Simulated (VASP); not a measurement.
Here is a VASP 6.6.1 calculation.

POSCAR

```
Cu
1.0
    2.5934943806      0.0000000000      0.0000000000
   -1.2967471903      2.2460320182      0.0000000000
    0.0000000000      0.0000000000      4.1537158947
Cu
2
Direct
    0.6666666667      0.3333333333      0.7500000000
    0.3333333333      0.6666666667      0.2500000000
```

File INCAR.step1:

```
  PREC = Accurate
  ENCUT = 520
  EDIFF = 1E-5
  ISMEAR = -1
  SIGMA = 0.05
  LREAL = F
  LASPH = T
  NELM = 80
  ALGO = Normal
  ISIF = 2
  LWAVE = T
  GGA = PE
  NBANDS = 18
```

File INCAR.step2:

```
  PREC = Accurate
  ENCUT = 520
  EDIFF = 1E-7
  ISMEAR = -1
  SIGMA = 0.05
  LREAL = F
  LASPH = T
  NELM = 80
  ALGO = Normal
  ISIF = 2
  LWAVE = F
  LCHARG = T
  GGA = PE
  LHFCALC = T
  AEXX = 0.25
  PRECFOCK = Normal
  LELF = T
  LVHAR = T
  ISTART = 1
  NBANDS = 18
```

The input KPOINTS:

```
Automatic mesh
0
Gamma
  6 6 4
```

Potentials or basis: VASP PAW PBE potentials, release 64 (Cu).

The run is started by

```sh
$ cat potpaw_PBE.64/Cu/POTCAR > POTCAR
$ cp INCAR.step1 INCAR
$ mpirun -np 1 vasp_std > vasp.out
$ cp INCAR.step2 INCAR
$ mpirun -np 1 vasp_std > vasp.out
```

**Question.** What does it give for the band gap on the k mesh?

**Answer.** Zero (bands 11 and 12 overlap by 8.52 eV).

**Question.** Predict the pressure.

**Answer.** 0.2 GPa.

Caveat: the k points lie up to 0.47 Å⁻¹ apart, too coarse for converged energies and pressures of a metal; the PAW data sets were made with another functional, which shifts forces and pressure a little.

The PBE0 single point behind this (2 atoms in its input) took 58 min of wall time on one MPI rank of Intel Xeon Platinum 8259CL (Skylake/Cascade Lake). The host was shared with other jobs, which can slow a run.
